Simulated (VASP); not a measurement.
# TiN (Fm-3m) in VASP: single point with PBE

Aim: the single point of TiN with PBE.

All numbers are computed with VASP 6.6.1; they aren't measurements. Logs are shortened: lines on timing, memory, paths and dates and some standing lists are left out, and cuts for length are marked.

### 1 The cell of the first run

Symmetry: Fm-3m, No. 225, cubic system. The conventional cell has a = 4.247 Å, b = 4.247 Å, c = 4.247 Å, α = 90.00°, β = 90.00°, γ = 90.00°. Ti (site symmetry m-3m) has 6 N at 2.12 Å within 2.8 Å. N (site symmetry m-3m) has 6 Ti at 2.12 Å within 2.8 Å.

### 2 Single point, PBE

The input, INCAR:

```
SYSTEM = TiN
ALGO     = Normal         ! electronic algorithm
EDIFF    = 1E-6           ! SCF threshold, eV
ENCUT    = 600            ! plane-wave cutoff, eV
GGA      = PE             ! functional
GGA_COMPAT= .False.      
ISIF     = 2              ! what is computed and relaxed
ISMEAR   = 0              ! smearing method
LASPH    = .True.         ! aspherical terms in the spheres
LCHARG   = .True.         ! write CHGCAR
LELF     = .True.         ! ELF
LREAL    = .False.        ! projectors in reciprocal space
LVHAR    = .True.       
LWAVE    = .False.        ! write WAVECAR
NBANDS   = 16             ! bands
NELM     = 120            ! most SCF steps
PREC     = Accurate       ! precision mode
SIGMA    = 0.1            ! smearing width, eV
```

The input, KPOINTS:

```
k-points
0
Gamma
  18 18 18
  0 0 0
```

The input, POSCAR:

```
TiN
1.0
    0.0000000000      2.1233522647      2.1233522647
    2.1233522647      0.0000000000      2.1233522647
    2.1233522647      2.1233522647      0.0000000000
Ti N
1 1
Direct
    0.0000000000      0.0000000000      0.0000000000
    0.5000000000      0.5000000000      0.5000000000
```

Potentials or basis: VASP PAW PBE potentials, release 64 (Ti_sv, N).

The run is started by

```
> cat potpaw_PBE.64/Ti_sv/POTCAR potpaw_PBE.64/N/POTCAR > POTCAR
> mpirun -np 1 vasp_std > vasp.out
```

OUTCAR:

```text
SYSTEM = TiN
   EDIFF = 1E-6
   ENCUT = 600
   GGA = PE
   ISIF = 2
   ISMEAR = 0
   LASPH = .True.
   LREAL = .False.
   NELM = 120
   PREC = Accurate

 ion  position               nearest neighbor table
   1  0.000  0.000  0.000-   2 2.12   2 2.12   2 2.12   2 2.12   2 2.12   2 2.12
   2  0.500  0.500  0.500-   1 2.12   1 2.12   1 2.12   1 2.12   1 2.12   1 2.12

  LATTYP: Found a face centered cubic cell.
 ALAT       =     4.2467045294

  Lattice vectors:

 A1 = (   0.0000000000,   2.1233522647,   2.1233522647)
 A2 = (   2.1233522647,   0.0000000000,   2.1233522647)
 A3 = (   2.1233522647,   2.1233522647,   0.0000000000)

Analysis of symmetry for initial positions (statically):
=====================================================================
 Subroutine PRICEL returns:
 Original cell was already a primitive cell.

 Routine SETGRP: Setting up the symmetry group for a
 face centered cubic supercell.

 Subroutine GETGRP returns: Found 48 space group operations
 (whereof 48 operations were pure point group operations)
 out of a pool of 48 trial point group operations.

The static configuration has the point symmetry O_h .

Analysis of symmetry for dynamics (positions and initial velocities):
=====================================================================
 Subroutine PRICEL returns:
 Original cell was already a primitive cell.

 Routine SETGRP: Setting up the symmetry group for a
 face centered cubic supercell.

 Subroutine GETGRP returns: Found 48 space group operations
 (whereof 48 operations were pure point group operations)
 out of a pool of 48 trial point group operations.

The dynamic configuration has the point symmetry O_h .

 Subroutine INISYM returns: Found 48 space group operations
 (whereof 48 operations are pure point group operations),
 and found     1 'primitive' translations

----------------------------------------------------------------------------------------

                                     Primitive cell

  volume of cell :      19.1468

  direct lattice vectors                    reciprocal lattice vectors
     0.000000000  2.123352265  2.123352265    -0.235476707  0.235476707  0.235476707
     2.123352265  0.000000000  2.123352265     0.235476707 -0.235476707  0.235476707
     2.123352265  2.123352265  0.000000000     0.235476707  0.235476707 -0.235476707

  length of vectors
     3.002873570  3.002873570  3.002873570     0.407857621  0.407857621  0.407857621

[... 79 lines left out ...]
   NELM   =    120;   NELMIN=  2; NELMDL= -5     # of ELM steps
   EDIFF  = 0.1E-05   stopping-criterion for ELM
   LREAL  =      F    real-space projection
   EDIFFG = 0.1E-04   stopping-criterion for IOM
   NSW    =      0    number of steps for IOM
   IBRION =     -1    ionic relax: 0-MD 1-quasi-New 2-CG
   NFREE  =      0    steps in history (QN), initial steepest desc. (CG)
   ISIF   =      2    stress and relaxation
   ISYM   =      2    0-nonsym 1-usesym 2-fastsym
   POTIM  = 0.5000    time-step for ionic-motion
   TEBEG  =    0.0;   TEEND  =   0.0 temperature during run
   PSTRESS=    0.0 pullay stress
   NELECT =      17.0000    total number of electrons
   NUPDOWN=      -1.0000    fix difference up-down
   EMIN   =  10.00;   EMAX   =-10.00  energy-range for DOS
   EFERMI =   0.00;   METHOD = LEGACY
   ISMEAR =     0;   SIGMA  =   0.10  broadening in eV -4-tet -1-fermi 0-gaus
   EFERMI_NEDOS =   21; number of points for ismear=-14 and -15
   IALGO  =     38    algorithm
   IMIX   =      4    mixing-type and parameters
     AMIX     =   0.40;   BMIX     =  1.00
     AMIX_MAG =   1.60;   BMIX_MAG =  1.00
  volume/ion in A,a.u.               =       9.57        64.60
  Fermi-wavevector in a.u.,A,eV,Ry     =   1.573472  2.973431 33.685507  2.475815
  Thomas-Fermi vector in A             =   2.674752
   LORBIT       =      0    0 simple, 1 ext, 2 COOP (PROOUT), +10 PAW based schemes
   GGA     = PE    functional components
   LHFCALC =     F    Hartree Fock is set to
   AEXX    =    0.0000 exact exchange contribution
   IVDW    =     0    specifies the selected vdW correction
   LEPSILON=     F    determine dielectric tensor
   LRPA    =     F    only Hartree local field effects (RPA)
 non-spin polarized calculation
 Gauss-broadening in eV      SIGMA  =   0.10
  energy-cutoff  :      600.00
  volume of cell :       19.15
 maximum number of plane-waves:       650
   NGX = 11   NGY = 11   NGZ = 11

 number of electron      17.0000002 magnetization

 Free energy of the ion-electron system (eV)
  ---------------------------------------------------
  ext. energy  EPLUGINS =         0.00000000
  ---------------------------------------------------
  free energy    TOTEN  =       -19.63989884 eV

  energy without entropy =      -19.63562235  energy(sigma->0) =      -19.63776060

 E-fermi :  11.4023     XC(G=0): -13.0005

 val. band max:       11.3716081446   @ k =  -0.1667   0.1111   0.0000
 cond. band min:      11.4069219517   @ k =   0.1111   0.0556   0.0000
 fundamental gap:      0.0353138071
 Fermi energy:        11.4023448480

 k-point     1 :       0.0000    0.0000    0.0000
  band No.  band energies     occupation
      1     -46.4746      2.00000
      2     -22.4572      2.00000
      3     -22.4572      2.00000
      4     -22.4572      2.00000
      5      -5.6798      2.00000
      6       9.3613      2.00000
[... 433 lines left out ...]
      3     -22.5047      2.00000
      4     -22.4754      2.00000
      5      -4.6481      2.00000
      6       5.9460      2.00000
[... 8 lines left out ...]
     15      24.3129      0.00000
     16      28.4201      0.00000

 [... further k-points ...]

------------------------ aborting loop because EDIFF is reached ----------------------------------------

  FORCE on cell =-STRESS in cart. coord.  units (eV):
  Direction    XX          YY          ZZ          XY          YZ          ZX
  --------------------------------------------------------------------------------------
  -------------------------------------------------------------------------------------
  Total        0.0433816      0.0433816      0.0433816      0.0000000     -0.0000000      0.0000000
  in kB        3.6301147      3.6301147      3.6301147      0.0000000     -0.0000000      0.0000000
  external PRESSURE =       3.6301147 kB  Pullay stress =       0.0000000 kB

 VOLUME and BASIS-vectors are now :
 -----------------------------------------------------------------------------
  energy-cutoff  :      600.00
  volume of cell :       19.15
      direct lattice vectors                 reciprocal lattice vectors
     0.000000000  2.123352265  2.123352265    -0.235476707  0.235476707  0.235476707
     2.123352265  0.000000000  2.123352265     0.235476707 -0.235476707  0.235476707
     2.123352265  2.123352265  0.000000000     0.235476707  0.235476707 -0.235476707

 POSITION                                       TOTAL-FORCE (eV/Angst)
 -----------------------------------------------------------------------------------
      0.00000      0.00000      0.00000         0.000000      0.000000      0.000000
      2.12335      2.12335      2.12335        -0.000000      0.000000     -0.000000
 -----------------------------------------------------------------------------------
    total drift:                                0.000000     -0.000000     -0.000000

  FREE ENERGIE OF THE ION-ELECTRON SYSTEM (eV)
  ---------------------------------------------------
  free  energy   TOTEN  =       -19.6398988440 eV

  energy  without entropy=      -19.6356223514  energy(sigma->0) =      -19.63776060
```

OSZICAR:

```text
N       E                     dE             d eps       ncg     rms          rms(c)
DAV:   1     0.144208411201E+03    0.14421E+03   -0.90793E+03  6240   0.140E+03
DAV:   2    -0.158702430544E+02   -0.16008E+03   -0.15009E+03  6896   0.372E+02
DAV:   3    -0.246022864998E+02   -0.87320E+01   -0.86469E+01  8216   0.899E+01
DAV:   4    -0.248127010052E+02   -0.21041E+00   -0.21021E+00  7496   0.129E+01
DAV:   5    -0.248173739693E+02   -0.46730E-02   -0.46729E-02  7424   0.173E+00    0.181E+01
DAV:   6    -0.200279158744E+02    0.47895E+01   -0.12999E+01  8264   0.539E+01    0.680E+00
DAV:   7    -0.196813818897E+02    0.34653E+00   -0.17230E+00  7288   0.165E+01    0.490E+00
DAV:   8    -0.199190359392E+02   -0.23765E+00   -0.11201E+00  8296   0.157E+01    0.615E+00
DAV:   9    -0.196523427670E+02    0.26669E+00   -0.36102E-01  6992   0.930E+00    0.168E+00
DAV:  10    -0.196438747770E+02    0.84680E-02   -0.31922E-02  7744   0.203E+00    0.538E-01
DAV:  11    -0.196399613874E+02    0.39134E-02   -0.54434E-03  9192   0.997E-01    0.179E-01
DAV:  12    -0.196398898761E+02    0.71511E-04   -0.52083E-04  7592   0.233E-01    0.287E-02
DAV:  13    -0.196399008543E+02   -0.10978E-04   -0.29180E-05  7400   0.502E-02    0.256E-02
DAV:  14    -0.196398988110E+02    0.20432E-05   -0.53688E-06  7592   0.274E-02    0.354E-03
DAV:  15    -0.196398988440E+02   -0.32969E-07   -0.22684E-07  4080   0.516E-03
   1 F= -.19639899E+02 E0= -.19637761E+02  d E =-.427649E-02
```

stdout:

```text
POSCAR found type information on POSCAR TiN
 POSCAR found :  2 types and       2 ions
 scaLAPACK will be used
 LDA part: xc-table for (Slater+PW92), standard interpolation
 POSCAR, INCAR and KPOINTS ok, starting setup
 FFT: planning ... GRIDC
 FFT: planning ... GRID_SOFT
 FFT: planning ... GRID
 WAVECAR not read
 entering main loop
```

It took 45 s on 1 thread of Intel Xeon 8481C, shared host; peak memory 0.2 GiB.

Results:

```
Free energy            : -19.6399 eV
Pressure               : 0.4 GPa
Band gap on the k mesh : zero (an odd number of electrons rules out a gap without spin polarisation)
```

Caveat: an odd number of electrons without spin polarisation forces a metal; a magnetic or distorted state may lie lower.

The gap in the log of VASP goes by the Fermi energy; the results here count the filled bands.